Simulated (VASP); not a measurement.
Input of a VASP 6.6.1 run:

Contents of INCAR:

```
ALGO = Normal ; EDIFF = 1E-6
ENCUT = 500 ; GGA = PE
GGA_COMPAT = F ; ISIF = 2
ISMEAR = 0 ; LASPH = T
LCHARG = F ; LREAL = F
LWAVE = F ; NBANDS = 38
NELM = 120 ; PREC = Accurate
SIGMA = 0.2
```

Contents of KPOINTS:

```
k-points
0
Gamma
  5 5 5
```

File POSCAR:

```
TaTi4
1.0
   -2.5020854809      2.5020854809      3.8972244246
    2.5020854809     -2.5020854809      3.8972244246
    2.5020854809      2.5020854809     -3.8972244246
Ti Ta
4 1
Direct
    0.5000000000      0.0000000000      0.5000000000
    0.0000000000      0.5000000000      0.5000000000
    0.3204477263      0.3204477263      0.0000000000
    0.6795522737      0.6795522737      0.0000000000
    0.0000000000      0.0000000000      0.0000000000
```

Potentials or basis: VASP PAW PBE potentials, release 64 (Ti_sv, Ta_pv).

The run is started by

```sh
$ cat potpaw_PBE.64/Ti_sv/POTCAR potpaw_PBE.64/Ta_pv/POTCAR > POTCAR
$ mpirun -np 1 vasp_std > vasp.out
```

(1) What does it give for the band gap on the k mesh?

(2) Estimate the largest force.

(3) Predict the pressure.

Results:

(1) zero (an odd number of electrons rules out a gap without spin polarisation).

(2) 0.050 eV/Å.

(3) -0.1 GPa.

Caveat: spin-orbit coupling is left out, which moves the levels of the heavy elements.

The PBE single point behind this (5 atoms in its input) took 3 min (wall time) on one MPI rank of Intel Xeon (Emerald Rapids). The host was shared with other jobs, which can slow a run.
